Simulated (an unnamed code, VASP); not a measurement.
PtS2 in VASP and in the unnamed code

```
S Pt
1.0
     3.58212    0.00000    0.00000
    -1.79106    3.10221    0.00000
     0.00000    0.00000   23.54000
S Pt
2 1
Direct
  0.00000 0.00000 0.57317
  0.33333 0.66667 0.67643
  0.66667 0.33333 0.62468
```

Alike in both runs: task single point; functional HSE06; k mesh 6 × 6 × 1; occupations gaussian, width 0.04 eV; no spin polarisation.

|  | VASP | unnamed code |
| --- | --- | --- |
| version | VASP 6.6.1 | unnamed code |
| potentials or method | VASP PAW PBE potentials, release 64 (S, Pt) | scalar-relativistic, plane waves, PAW |
| plane-wave cutoff (eV) | 400 | 420 |
| valence electrons in the cell | 22 | 30 |

The unnamed code gave:

* gap on the k mesh at the Fermi level (eV): 2.87
* least direct gap on the mesh (eV): 2.98

Question: Estimate VASP's values.

Answer: gap on the k mesh at the Fermi level (eV): 2.85; least direct gap on the mesh (eV): 2.96.

The functional is the same, so the differences come from potentials, cutoffs and numerics. VASP's potentials hold 22 valence electrons a cell and the unnamed code's 30, so a difference there can come from the potentials and not from the codes. The unnamed code's warnings: xc potential rough in thin density.

Neither program's run includes spin-orbit coupling.

Cost of the runs:

|  | VASP | unnamed code |
| --- | --- | --- |
| wall time | not given | 47 s |
| run on | 1 core | 2 threads |
| processor | virtual AMD Turin | Arm Neoverse V2 |
| launch command | `mpirun -np 1 vasp_std > vasp.out` | `dft run input.yaml --threads 2 --pin off --max-ram 5120MiB --backend cpu --events-out ev --progress --plain --runs-dir out` |

Each run was timed once on a shared host, so it is rough. A run may also have computed things that aren't shown. The unnamed code was a development build.
